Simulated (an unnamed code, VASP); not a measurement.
## HfSnO4: VASP beside the unnamed code

File INCAR:

```
ALGO     = Normal         # electronic algorithm
EDIFF    = 1E-7           # SCF threshold, eV
EDIFFG   = -0.04          # ionic threshold
ENCUT    = 600            # plane-wave cutoff, eV
GGA      = PE             # functional
IBRION   = 2              # ionic algorithm
ISIF     = 3              # what is computed and relaxed
ISMEAR   = 0              # smearing method
LASPH    = True           # aspherical terms in the spheres
LCHARG   = False          # write CHGCAR
LREAL    = False          # projectors in reciprocal space
LWAVE    = False          # write WAVECAR
NELM     = 60             # most SCF steps
NSW      = 90             # ionic steps
PREC     = Accurate       # precision mode
SIGMA    = 0.1            # smearing width, eV
```

File KPOINTS:

```
k-points
0
Gamma
  4 6 4
```

File POSCAR:

```
HfSnO4
1.0
    4.9602313400      0.0000000000      0.0000000000
    0.0000000000      3.3574749700      0.0000000000
    0.0000000000      0.0000000000      5.0416358400
Hf Sn O
1 1 4
Direct
    0.0000000000      0.0000000000      0.0000000000
    0.5000000000      0.5000000000      0.5000000000
    0.2918550100      0.0000000000      0.3210420000
    0.7918550100      0.5000000000      0.1789580000
    0.2081449900      0.5000000000      0.8210420000
    0.7081449900      0.0000000000      0.6789580000
```

Input for the unnamed code:

```yaml
crystal:
  lattice:
    - [4.96023134, 0.0, 0.0]
    - [0.0, 3.35747497, 0.0]
    - [0.0, 0.0, 5.04163584]
  atoms:
    - { symbol: Hf, position: [0.0, 0.0, 0.0] }
    - { symbol: Sn, position: [0.5, 0.5, 0.5] }
    - { symbol: O, position: [0.29185501, 0.0, 0.321042] }
    - { symbol: O, position: [0.79185501, 0.5, 0.178958] }
    - { symbol: O, position: [0.20814499, 0.5, 0.821042] }
    - { symbol: O, position: [0.70814499, 0.0, 0.678958] }
basis:
  ecutwfc: 420
kpoints:
  mp_grid: { grid: [4, 6, 4] }
hamiltonian:
  xc: pbe
scf:
  occupations: { method: gaussian, width: 0.1 }
  lower_state_search: "off"
output:
  forces: true
  stress: true
  eigenvalues: true
relax:
  adjacent_minimum: "off"
  f_tol: 0.04
  max_steps: 70
  cell: { stress_tol: 0.4 }
```

Alike in both runs: task relaxation of cell and atoms; functional PBE; k mesh 4 × 6 × 4; occupations gaussian, width 0.1 eV; no spin polarisation.

|  | VASP | unnamed code |
| --- | --- | --- |
| version | VASP 6.6.1 | unnamed code |
| potentials or method | VASP PAW PBE potentials, release 64 (Hf_pv, Sn_d, O) | scalar-relativistic, plane waves, PAW |
| plane-wave cutoff (eV) | 600 | 420 |
| valence electrons in the cell | 48 | 64 |

|  | VASP | unnamed code | unnamed code less VASP |
| --- | --- | --- | --- |
| gap on the k mesh at the Fermi level, each at its own relaxed structure (eV) | 2.16 | 2.16 | -0.001 |
| relaxed volume (Å³/atom) | 12.66 | 12.75 | +0.085 |
| relaxed length of the cell vector where the two differ most in proportion (Å) | 4.847 | 4.868 | +0.0210 |

VASP's potentials hold 48 valence electrons a cell and the unnamed code's 64, so a difference there can come from the potentials and not from the codes.

Neither program's run includes spin-orbit coupling.

Cost of the runs:

- unnamed code: 23 s of wall time on 1 thread of an AMD EPYC 9R45 (Zen 5), started by `dft run input.yaml --threads 1 --pin off --max-ram 2560MiB --backend cpu --events-out ev --progress --plain --runs-dir out`.

Each run was timed once on a host shared with other jobs, which can slow it. The unnamed code's time covers its whole relaxation, of 8 steps. The unnamed code was a development build. These times show the scale of the cost.
